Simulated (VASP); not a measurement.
# Sr (P6_3/mmc) in VASP: a series of runs

The runs below take Sr through single point, with r2SCAN.

Everything below comes from runs of VASP 6.6.1. Logs are shortened: lines on timing, memory, paths and dates and some standing lists are left out, and cuts for length are marked.

### Step 1. The cell of the first run

Symmetry: P6_3/mmc, No. 194, hexagonal system. The conventional cell has a = 4.245 Å, b = 4.245 Å, c = 7.050 Å, α = 90.00°, β = 90.00°, γ = 120.00°. Sr (site symmetry -6m2) has 12 Sr at 4.25 to 4.29 Å within 5.6 Å.

This isn't the form of Sr at room conditions, which is fcc.

### Step 2. Single point, r2SCAN (strain -0.015 along x and y, +0.000 along z)

Contents of POSCAR:

```
Sr
1.0
    4.2453502174      0.0000000000      0.0000000000
   -2.1226751087      3.6765811362      0.0000000000
    0.0000000000      0.0000000000      7.0500000000
Sr
2
Direct
    0.3333333333      0.6666666667      0.2500000000
    0.6666666667      0.3333333333      0.7500000000
```

Contents of INCAR.step1:

```
PREC = Accurate
ENCUT = 520
ISMEAR = 0
SIGMA = 0.15
LREAL = F
LASPH = T
NELM = 60
NBANDS = 17
GGA = PE
ALGO = Normal
EDIFF = 1E-4
LWAVE = T
LCHARG = F
```

Contents of INCAR.step2:

```
PREC = Accurate
ENCUT = 520
EDIFF = 1E-6
ISMEAR = 0
SIGMA = 0.15
LREAL = F
LASPH = T
NELM = 60
ALGO = Normal
ISIF = 2
LWAVE = F
LCHARG = F
METAGGA = R2SCAN
LMIXTAU = T
NBANDS = 17
ISTART = 1
```

Contents of KPOINTS:

```
Automatic mesh
0
Gamma
  12 12 8
```

Potentials or basis: VASP PAW PBE potentials, release 64 (Sr_sv).

On the command line:

```sh
cat potpaw_PBE.64/Sr_sv/POTCAR > POTCAR
cp INCAR.step1 INCAR
mpirun -np 1 vasp_std > vasp.out
cp INCAR.step2 INCAR
mpirun -np 1 vasp_std > vasp.out
```

OUTCAR:

```text
PREC = Accurate
   ENCUT = 520
   EDIFF = 1E-6
   ISMEAR = 0
   LREAL = F
   LASPH = T
   NELM = 60
   ISIF = 2
   METAGGA = R2SCAN
   ISTART = 1

 ion  position               nearest neighbor table
   1  0.333  0.667  0.250-   2 4.29   2 4.29   2 4.29   2 4.29   2 4.29   2 4.29
   2  0.667  0.333  0.750-   1 4.29   1 4.29   1 4.29   1 4.29   1 4.29   1 4.29

  LATTYP: Found a hexagonal cell.
 ALAT       =     4.2453502174
 C/A-ratio  =     1.6606403804

  Lattice vectors:

 A1 = (   4.2453502174,   0.0000000000,   0.0000000000)
 A2 = (  -2.1226751087,   3.6765811362,   0.0000000000)
 A3 = (   0.0000000000,   0.0000000000,   7.0500000000)

Analysis of symmetry for initial positions (statically):
=====================================================================
 Subroutine PRICEL returns:
 Original cell was already a primitive cell.

 Routine SETGRP: Setting up the symmetry group for a
 hexagonal supercell.

 Subroutine GETGRP returns: Found 24 space group operations
 (whereof 12 operations were pure point group operations)
 out of a pool of 24 trial point group operations.

The static configuration has the point symmetry D_3d.
 The point group associated with its full space group is D_6h.

Analysis of symmetry for dynamics (positions and initial velocities):
=====================================================================
 Subroutine PRICEL returns:
 Original cell was already a primitive cell.

 Routine SETGRP: Setting up the symmetry group for a
 hexagonal supercell.

 Subroutine GETGRP returns: Found 24 space group operations
 (whereof 12 operations were pure point group operations)
 out of a pool of 24 trial point group operations.

The dynamic configuration has the point symmetry D_3d.
 The point group associated with its full space group is D_6h.

 Subroutine INISYM returns: Found 24 space group operations
 (whereof 12 operations are pure point group operations),
 and found     1 'primitive' translations

----------------------------------------------------------------------------------------

                                     Primitive cell

  volume of cell :     110.0390

  direct lattice vectors                    reciprocal lattice vectors
     4.245350217  0.000000000  0.000000000     0.235551827  0.135995911  0.000000000
    -2.122675109  3.676581136  0.000000000     0.000000000  0.271991821  0.000000000
     0.000000000  0.000000000  7.050000000     0.000000000  0.000000000  0.141843972

  length of vectors
     4.245350217  4.245350217  7.050000000     0.271991821  0.271991821  0.141843972

  position of ions in fractional coordinates (direct lattice)
     0.333333333  0.666666667  0.250000000
     0.666666667  0.333333333  0.750000000

  ion indices of the primitive-cell ions
   primitive index   ion index
                 1           1
                 2           2

----------------------------------------------------------------------------------------

 KPOINTS: Automatic mesh

Automatic generation of k-mesh.
 Grid dimensions read from file:
 generate k-points for:   12   12    8

 Generating k-lattice:

  Cartesian coordinates                     Fractional coordinates (reciprocal lattice)
     0.019629319  0.011332993  0.000000000     0.083333333  0.000000000  0.000000000
     0.000000000  0.022665985  0.000000000     0.000000000  0.083333333  0.000000000
     0.000000000  0.000000000  0.017730496     0.000000000  0.000000000  0.125000000

  Length of vectors
     0.022665985  0.022665985  0.017730496

  Shift w.r.t. Gamma in fractional coordinates (k-lattice)
     0.000000000  0.000000000  0.000000000

 Subroutine IBZKPT returns following result:
 ===========================================

 Found     95 irreducible k-points:

 Following reciprocal coordinates:
            Coordinates               Weight
  0.000000  0.000000  0.000000      1.000000
  0.083333  0.000000  0.000000      6.000000
  0.166667 -0.000000  0.000000      6.000000
  0.250000  0.000000  0.000000      6.000000
  0.333333 -0.000000  0.000000      6.000000
  0.416667  0.000000  0.000000      6.000000
[... 16 lines left out ...]
  0.250000  0.000000  0.125000     12.000000
  0.333333 -0.000000  0.125000     12.000000
 [... further k-points ...]
   k-points           NKPTS =     95   k-points in BZ     NKDIM =     95   number of bands    NBANDS=     17
   number of dos      NEDOS =    301   number of ions     NIONS =      2
   total plane-waves  NPLWV =  55296
   dimension x,y,z NGX =    32 NGY =   32 NGZ =   54
   dimension x,y,z NGXF=    64 NGYF=   64 NGZF=  108
   ions per type =               2
   NGX,Y,Z   is equivalent  to a cutoff of  12.53, 12.53, 12.73 a.u.
   NGXF,Y,Z  is equivalent  to a cutoff of  25.06, 25.06, 25.47 a.u.
 SYSTEM =  unknown system
   PREC   = accura    normal or accurate (medium, high low for compatibility)
   ISTART =      1    job   : 0-new  1-cont  2-samecut
   ICHARG =      0    charge: 1-file 2-atom 10-const
   ISPIN  =      1    spin polarized calculation?
   LNONCOLLINEAR =      F non collinear calculations
   LSORBIT =      F    spin-orbit coupling
   LASPH  =      T    aspherical Exc in radial PAW
   ENCUT  =  520.0 eV  38.22 Ry    6.18 a.u.   7.89  7.89 13.11*2*pi/ulx,y,z
   NELM   =     60;   NELMIN=  2; NELMDL=  0     # of ELM steps
   EDIFF  = 0.1E-05   stopping-criterion for ELM
   LREAL  =      F    real-space projection
   EDIFFG = 0.1E-04   stopping-criterion for IOM
   NSW    =      0    number of steps for IOM
   IBRION =     -1    ionic relax: 0-MD 1-quasi-New 2-CG
   NFREE  =      0    steps in history (QN), initial steepest desc. (CG)
   ISIF   =      2    stress and relaxation
   ISYM   =      2    0-nonsym 1-usesym 2-fastsym
   POTIM  = 0.5000    time-step for ionic-motion
   TEBEG  =    0.0;   TEEND  =   0.0 temperature during run
   PSTRESS=    0.0 pullay stress
   NELECT =      20.0000    total number of electrons
   NUPDOWN=      -1.0000    fix difference up-down
   EMIN   =  10.00;   EMAX   =-10.00  energy-range for DOS
   EFERMI =   0.00;   METHOD = LEGACY
   ISMEAR =     0;   SIGMA  =   0.15  broadening in eV -4-tet -1-fermi 0-gaus
   EFERMI_NEDOS =   21; number of points for ismear=-14 and -15
   IALGO  =     38    algorithm
   IMIX   =      4    mixing-type and parameters
     AMIX     =   0.40;   BMIX     =  1.00
[... 28 lines left out ...]

 E-fermi :   1.6317     XC(G=0):  -7.7935

 val. band max:        1.6249109179   @ k =   0.2500   0.0833   0.0000
 cond. band min:       1.6376133155   @ k =   0.3333   0.3333   0.3750
 fundamental gap:      0.0127023975
 Fermi energy:         1.6317248267

 k-point     1 :       0.0000    0.0000    0.0000
  band No.  band energies     occupation
      1     -36.4087      2.00000
      2     -36.3945      2.00000
      3     -17.8573      2.00000
      4     -17.6960      2.00000
      5     -17.6960      2.00000
      6     -17.6709      2.00000
[... 9 lines left out ...]
     16       4.6906      0.00000
     17       5.3071      0.00000

 k-point     2 :       0.0833    0.0000    0.0000
  band No.  band energies     occupation
      1     -36.4077      2.00000
      2     -36.3940      2.00000
      3     -17.8527      2.00000
      4     -17.7071      2.00000
      5     -17.6994      2.00000
      6     -17.6823      2.00000
[... 9 lines left out ...]
     16       4.7918      0.00000
     17       5.0822      0.00000

 k-point     3 :       0.1667   -0.0000    0.0000
  band No.  band energies     occupation
      1     -36.4051      2.00000
      2     -36.3926      2.00000
      3     -17.8397      2.00000
      4     -17.7374      2.00000
      5     -17.7131      2.00000
      6     -17.7084      2.00000
[... 9 lines left out ...]
     16       4.6832      0.00000
     17       4.9065      0.00000

 k-point     4 :       0.2500    0.0000    0.0000
  band No.  band energies     occupation
      1     -36.4014      2.00000
      2     -36.3909      2.00000
      3     -17.8202      2.00000
      4     -17.7790      2.00000
      5     -17.7540      2.00000
      6     -17.7204      2.00000
[... 9 lines left out ...]
     16       5.0331      0.00000
     17       5.1004      0.00000

 k-point     5 :       0.3333   -0.0000    0.0000
  band No.  band energies     occupation
      1     -36.3975      2.00000
      2     -36.3894      2.00000
      3     -17.8209      2.00000
      4     -17.7976      2.00000
      5     -17.7938      2.00000
      6     -17.7321      2.00000
[... 9 lines left out ...]
     16       5.4743      0.00000
     17       5.7141      0.00000

 k-point     6 :       0.4167    0.0000    0.0000
  band No.  band energies     occupation
      1     -36.3943      2.00000
      2     -36.3885      2.00000
      3     -17.8515      2.00000
      4     -17.8223      2.00000
      5     -17.7768      2.00000
      6     -17.7405      2.00000
[... 9 lines left out ...]
     16       5.9538      0.00000
     17       6.4525      0.00000

 k-point     7 :       0.5000    0.0000    0.0000
  band No.  band energies     occupation
      1     -36.3930      2.00000
      2     -36.3884      2.00000
      3     -17.8627      2.00000
      4     -17.8326      2.00000
      5     -17.7672      2.00000
      6     -17.7435      2.00000
[... 9 lines left out ...]
     16       6.2749      0.00000
     17       6.9839      0.00000

 k-point     8 :       0.0833    0.0833    0.0000
  band No.  band energies     occupation
      1     -36.4059      2.00000
      2     -36.3931      2.00000
      3     -17.8439      2.00000
      4     -17.7259      2.00000
      5     -17.7122      2.00000
      6     -17.6973      2.00000
[... 9 lines left out ...]
     16       4.7459      0.00000
     17       4.9735      0.00000
[... 203 lines left out ...]
      1     -36.3893      2.00000
      2     -36.3893      2.00000
      3     -17.8253      2.00000
      4     -17.7989      2.00000
      5     -17.7989      2.00000
      6     -17.7689      2.00000
[... 9 lines left out ...]
     16       5.7756      0.00000
     17       5.7756      0.00000

 k-point    20 :       0.0000    0.0000    0.1250
  band No.  band energies     occupation
      1     -36.4081      2.00000
      2     -36.3951      2.00000
      3     -17.8500      2.00000
      4     -17.6951      2.00000
      5     -17.6951      2.00000
      6     -17.6719      2.00000
[... 9 lines left out ...]
     16       4.6397      0.00000
     17       5.3993      0.00000

 k-point    21 :       0.0833    0.0000    0.1250
  band No.  band energies     occupation
      1     -36.4072      2.00000
      2     -36.3945      2.00000
      3     -17.8459      2.00000
      4     -17.7059      2.00000
      5     -17.6984      2.00000
      6     -17.6852      2.00000
[... 9 lines left out ...]
     16       4.7273      0.00000
     17       5.2401      0.00000

 k-point    22 :       0.1667   -0.0000    0.1250
  band No.  band energies     occupation
      1     -36.4046      2.00000
      2     -36.3931      2.00000
      3     -17.8343      2.00000
      4     -17.7355      2.00000
      5     -17.7165      2.00000
      6     -17.7073      2.00000
[... 9 lines left out ...]
     16       4.8842      0.00000
     17       4.9980      0.00000

 k-point    23 :       0.2500    0.0000    0.1250
  band No.  band energies     occupation
      1     -36.4010      2.00000
      2     -36.3913      2.00000
      3     -17.8196      2.00000
      4     -17.7739      2.00000
      5     -17.7570      2.00000
      6     -17.7191      2.00000
[... 9 lines left out ...]
     16       5.1080      0.00000
     17       5.1215      0.00000

 k-point    24 :       0.3333   -0.0000    0.1250
  band No.  band energies     occupation
      1     -36.3972      2.00000
      2     -36.3897      2.00000
      3     -17.8280      2.00000
      4     -17.7997      2.00000
      5     -17.7831      2.00000
      6     -17.7306      2.00000
[... 9 lines left out ...]
     16       5.4810      0.00000
     17       5.6654      0.00000

 [... further k-points ...]

------------------------ aborting loop because EDIFF is reached ----------------------------------------

  FORCE on cell =-STRESS in cart. coord.  units (eV):
  Direction    XX          YY          ZZ          XY          YZ          ZX
  --------------------------------------------------------------------------------------
  -------------------------------------------------------------------------------------
  Total        0.3692426      0.3692426      0.2753028      0.0000000      0.0000000      0.0000000
  in kB        5.3762015      5.3762015      4.0084316      0.0000000      0.0000000      0.0000000
  external PRESSURE =       4.9202782 kB  Pullay stress =       0.0000000 kB

 VOLUME and BASIS-vectors are now :
 -----------------------------------------------------------------------------
  energy-cutoff  :      520.00
  volume of cell :      110.04
      direct lattice vectors                 reciprocal lattice vectors
     4.245350217  0.000000000  0.000000000     0.235551827  0.135995911  0.000000000
    -2.122675109  3.676581136  0.000000000     0.000000000  0.271991821  0.000000000
     0.000000000  0.000000000  7.050000000     0.000000000  0.000000000  0.141843972

 POSITION                                       TOTAL-FORCE (eV/Angst)
 -----------------------------------------------------------------------------------
     -0.00000      2.45105      1.76250        -0.000000     -0.000000      0.000000
      2.12268      1.22553      5.28750         0.000000      0.000000     -0.000000
 -----------------------------------------------------------------------------------
    total drift:                               -0.000000      0.000000     -0.000000

  FREE ENERGIE OF THE ION-ELECTRON SYSTEM (eV)
  ---------------------------------------------------
  free  energy   TOTEN  =       -30.1966644106 eV

  energy  without entropy=      -30.1706191360  energy(sigma->0) =      -30.18364177
```

It took 5.9 min on 1 thread of AMD EPYC 9R45 (Zen 5), shared host; peak memory 0.3 GiB.

What came out:

| Property | Result |
| --- | --- |
| Free energy | -30.1967 eV |
| Pressure | 0.5 GPa |
| Band gap on the k mesh | zero (bands 10 and 11 overlap by 0.34 eV) |

Caveat: the cell differs from its parent crystal (strain -0.015 along x and y, +0.000 along z); the PAW data sets were made with another functional, which shifts forces and pressure a little.

### Step 3. Single point, r2SCAN (strain +0.000 along x and y, -0.015 along z)

Contents of POSCAR:

```
Sr
1.0
    4.3100002207      0.0000000000      0.0000000000
   -2.1550001104      3.7325696814      0.0000000000
    0.0000000000      0.0000000000      6.9442500000
Sr
2
Direct
    0.3333333333      0.6666666667      0.2500000000
    0.6666666667      0.3333333333      0.7500000000
```

Contents of INCAR.step1:

```
PREC = Accurate ; ENCUT = 520
ISMEAR = 0 ; SIGMA = 0.15
LREAL = F ; LASPH = T
NELM = 80 ; NBANDS = 17
GGA = PE ; ALGO = Normal
EDIFF = 1E-4 ; LWAVE = T
LCHARG = F
```

Contents of INCAR.step2:

```
PREC = Accurate ; ENCUT = 520
EDIFF = 1E-7 ; ISMEAR = 0
SIGMA = 0.15 ; LREAL = F
LASPH = T ; NELM = 80
ALGO = Normal ; ISIF = 2
LWAVE = F ; LCHARG = F
METAGGA = R2SCAN ; LMIXTAU = T
NBANDS = 17 ; ISTART = 1
```

KPOINTS is that of step 2.

Potentials or basis: VASP PAW PBE potentials, release 64 (Sr_sv).

On the command line:

```sh
cat potpaw_PBE.64/Sr_sv/POTCAR > POTCAR
cp INCAR.step1 INCAR
mpirun -np 1 vasp_std > vasp.out
cp INCAR.step2 INCAR
mpirun -np 1 vasp_std > vasp.out
```

Wall time 5.5 min (1 thread of AMD EPYC 9R45 (Zen 5), shared host); peak memory 0.31 GiB.

The run converged. Its results:

| Property | Result |
| --- | --- |
| Free energy | -30.1979 eV |
| Pressure | 0.3 GPa |
| Band gap on the k mesh | zero (bands 10 and 11 overlap by 0.43 eV) |

Stress tensor (GPa, compression positive):
```
0.14 0.00 0.00
0.00 0.14 0.00
0.00 0.00 0.67
```

Levels at points of the mesh, in eV from the Fermi level:
```csv
k point,band 6,band 7,band 8,band 9,band 10,band 11,band 12,band 13,band 14,band 15
"(0.00, 0.00, 0.00)",-19.34,-19.34,-19.34,-3.86,-1.07,-0.04,2.56,2.56,2.68,3.03
"(0.50, 0.00, 0.00)",-19.41,-19.38,-19.37,-1.15,-0.66,0.12,0.29,1.42,2.08,2.41
"(0.00, 0.00, 0.50)",-19.36,-19.36,-19.36,-2.85,-2.85,1.48,1.48,2.55,2.55,2.55
"(0.50, 0.00, 0.50)",-19.39,-19.39,-19.39,-0.79,-0.79,0.15,0.15,1.52,1.52,3.23
```

Caveat: the cell differs from its parent crystal (strain +0.000 along x and y, -0.015 along z); the PAW data sets were made with another functional, which shifts forces and pressure a little.

### Step 4. Single point, r2SCAN (strain -0.015 along x and y, +0.015 along z)

Contents of POSCAR:

```
Sr
1.0
    4.2453502174      0.0000000000      0.0000000000
   -2.1226751087      3.6765811362      0.0000000000
    0.0000000000      0.0000000000      7.1557500000
Sr
2
Direct
    0.3333333333      0.6666666667      0.2500000000
    0.6666666667      0.3333333333      0.7500000000
```

Contents of INCAR.step1:

```
  ALGO = Normal
  EDIFF = 1E-4
  ENCUT = 520
  GGA = PE
  ISMEAR = 0
  LASPH = T
  LCHARG = F
  LREAL = F
  LWAVE = T
  NBANDS = 17
  NELM = 80
  PREC = Accurate
  SIGMA = 0.15
```

Contents of INCAR.step2:

```
  ALGO = Normal
  EDIFF = 1E-7
  ENCUT = 520
  ISIF = 2
  ISMEAR = 0
  ISTART = 1
  LASPH = T
  LCHARG = F
  LMIXTAU = T
  LREAL = F
  LWAVE = F
  METAGGA = R2SCAN
  NBANDS = 17
  NELM = 80
  PREC = Accurate
  SIGMA = 0.15
```

Contents of KPOINTS:

```
k-points
0
Gamma
  12 12 8
```

On the command line:

```sh
cat potpaw_PBE.64/Sr_sv/POTCAR > POTCAR
cp INCAR.step1 INCAR
mpirun -np 1 vasp_std > vasp.out
cp INCAR.step2 INCAR
mpirun -np 1 vasp_std > vasp.out
```

Run time: 6.1 min. Hardware: 1 thread of AMD EPYC 9R45 (Zen 5), shared host; peak memory 0.31 GiB.

The run converged. Its results:

| Quantity | Value |
| --- | --- |
| Free energy | -30.1985 eV |
| Pressure | 0.3 GPa |
| Band gap on the k mesh | zero (bands 10 and 11 overlap by 0.39 eV) |

Stress tensor (GPa, compression positive):
```
 0.46  0.00  0.00
 0.00  0.46  0.00
 0.00  0.00 -0.06
```

Levels at points of the mesh, in eV from the Fermi level:
| k point | band 8 | band 9 | band 10 | band 11 | band 12 | band 13 |
| --- | --- | --- | --- | --- | --- | --- |
| (0.00, 0.00, 0.00) | -19.32 | -3.84 | -1.18 | -0.21 | 2.46 | 2.64 |
| (0.50, 0.00, 0.00) | -19.36 | -1.07 | -0.58 | 0.10 | 0.34 | 1.35 |
| (0.00, 0.00, 0.50) | -19.34 | -2.90 | -2.90 | 1.33 | 1.33 | 2.66 |
| (0.50, 0.00, 0.50) | -19.37 | -0.76 | -0.76 | 0.20 | 0.20 | 1.47 |

Caveat: the cell differs from its parent crystal (strain -0.015 along x and y, +0.015 along z); the PAW data sets were made with another functional, which shifts forces and pressure a little.

### Step 5. Summary

```csv
cell,gap on the mesh (eV),pressure (GPa)
"a = 4.245, b = 4.245, c = 7.050 Å, angles 90.0, 90.0, 120.0°, 2 atoms",none,0.5
"a = 4.310, b = 4.310, c = 6.944 Å, angles 90.0, 90.0, 120.0°, 2 atoms",none,0.3
"a = 4.245, b = 4.245, c = 7.156 Å, angles 90.0, 90.0, 120.0°, 2 atoms",none,0.3
```

Alike in all rows: task single point; level r2SCAN; potentials or basis VASP PAW PBE potentials, release 64 (Sr_sv); no spin polarisation; k mesh 12 × 12 × 8; cutoff (eV) 520; smearing gaussian 0.15 eV.

Caveats: the PAW data sets were made with another functional, which shifts forces and pressure a little.

Absolute energies hang on the potentials; compare differences alone.

The gap in the log of VASP goes by the Fermi energy; the results here count the filled bands.